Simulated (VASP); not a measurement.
Write the native input for VASP 6.6.1 that does the following.

| Property | Result |
| --- | --- |
| Task | single point |
| Functional | r2SCAN |
| Potentials or basis | VASP PAW PBE potentials, release 64 (Ga_d, N) |
| Cutoff | 660 eV |
| k mesh | 8 × 6 × 8 |
| Occupations | gaussian, width 0.02 eV |
| Spin | no spin polarisation |
| Dipole correction | no |
| Further INCAR settings | ALGO = Normal; EDIFF = 1e-06; NBANDS = 26 |

Crystal: GaN.

```
Ga N
1.0
     3.21651    0.00000    0.00000
     0.00000    4.54883    0.00000
     0.00000    0.00000    3.21651
Ga N
2 2
Direct
  0.00000 0.00000 0.00000
  0.50000 0.50000 0.50000
  0.50000 0.25000 0.00000
  0.00000 0.75000 0.50000
```

One way to write it, as run:

POSCAR

```
GaN
1.0
    3.2165054341      0.0000000000      0.0000000000
    0.0000000000      4.5488256303      0.0000000000
    0.0000000000      0.0000000000      3.2165054341
Ga N
2 2
Direct
    0.0000000000      0.0000000000      0.0000000000
    0.5000000000      0.5000000000      0.5000000000
    0.5000000000      0.2500000000      0.0000000000
    0.0000000000      0.7500000000      0.5000000000
```

INCAR.step1

```
SYSTEM = GaN
ALGO = Normal ; EDIFF = 1E-5
ENCUT = 660 ; GGA = PE
GGA_COMPAT = .False. ; ISMEAR = 0
LASPH = .True. ; LCHARG = .False.
LREAL = .False. ; LWAVE = .True.
NBANDS = 26 ; NELM = 120
PREC = Accurate ; SIGMA = 0.02
```

INCAR.step2

```
SYSTEM = GaN
ALGO = Normal ; EDIFF = 1E-6
ENCUT = 660 ; GGA_COMPAT = .False.
ISIF = 2 ; ISMEAR = 0
ISTART = 1 ; LASPH = .True.
LCHARG = .True. ; LELF = .True.
LMIXTAU = .True. ; LREAL = .False.
LVHAR = .True. ; LWAVE = .False.
METAGGA = R2SCAN ; NBANDS = 26
NELM = 120 ; PREC = Accurate
SIGMA = 0.02
```

KPOINTS

```
k-points
0
Gamma
  8 6 8
  0 0 0
```

Potentials or basis: VASP PAW PBE potentials, release 64 (Ga_d, N).

Command:

```bash
$ cat potpaw_PBE.64/Ga_d/POTCAR potpaw_PBE.64/N/POTCAR > POTCAR
$ cp INCAR.step1 INCAR
$ mpirun -np 1 vasp_std > vasp.out
$ cp INCAR.step2 INCAR
$ mpirun -np 1 vasp_std > vasp.out
```

Results of the run:

```json
{
  "Pressure": "-5.2 GPa",
  "Band gap on the k mesh": "1.93 eV"
}
```

Caveat: the cell stands under tension; the PAW data sets were made with another functional, which shifts forces and pressure a little.

It took 6.7 min on 1 thread of Intel Xeon 8481C, with other jobs on the host, peak memory 0.24 GiB.
